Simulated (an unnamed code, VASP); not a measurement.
## ZrNbP in VASP and in the unnamed code

```
Zr Nb P
1.0
     6.76192    0.00000    0.00000
     0.00000    3.49895    0.00000
     0.00000    0.00000    8.15456
Zr Nb P
4 4 4
Direct
  0.03714 0.25000 0.33175
  0.46286 0.75000 0.83175
  0.53714 0.25000 0.16825
  0.96286 0.75000 0.66825
  0.13796 0.25000 0.93955
  0.36204 0.75000 0.43955
  0.63796 0.25000 0.56045
  0.86204 0.75000 0.06045
  0.25844 0.25000 0.64110
  0.24156 0.75000 0.14110
  0.75844 0.25000 0.85890
  0.74156 0.75000 0.35890
```

Alike in both runs: functional r2SCAN; k mesh 5 × 9 × 4; occupations fermi-dirac, width 0.1 eV; no spin polarisation.

The unnamed code relaxed the structure, and its values are those at the end. VASP's run is a single point on that final structure, the one shown.

|  | VASP | unnamed code |
| --- | --- | --- |
| version | VASP 6.6.1 | unnamed code |
| potentials or method | VASP PAW PBE potentials, release 64 (Zr_sv, Nb_sv, P) | PAW plane waves |
| plane-wave cutoff (eV) | 520 | 500 |
| valence electrons in the cell | 120 | 120 |

VASP gave:

| Quantity | Value |
| --- | --- |
| pressure (GPa) | 12.3 |
| rms of the force components (eV/Å) | 0.006 |

Question: Estimate the unnamed code's values.

Answer: Pressure (GPa): 12.6; rms of the force components (eV/Å): 0.001.

VASP's potentials were made for PBE, not for r2SCAN. The unnamed code's warnings: stress scf threshold loose.

Cost of the runs:

|  | VASP | unnamed code |
| --- | --- | --- |
| wall time | not given | 82 s |
| run on | 4 cores (one MPI rank each) | 4 threads |
| processor | AMD EPYC 9R45 (Zen 5) | Intel Xeon 6975P-C (Granite Rapids) |
| launch command | `mpirun -np 4 vasp_std > vasp.out` | `dft run input.yaml --threads 4 --pin off --max-ram 10240MiB --backend cpu --events-out ev --progress --plain --runs-dir out` |

Each run was timed once on a shared host, so it is rough. The unnamed code's time covers its whole relaxation, of 5 steps. The unnamed code was a development build.
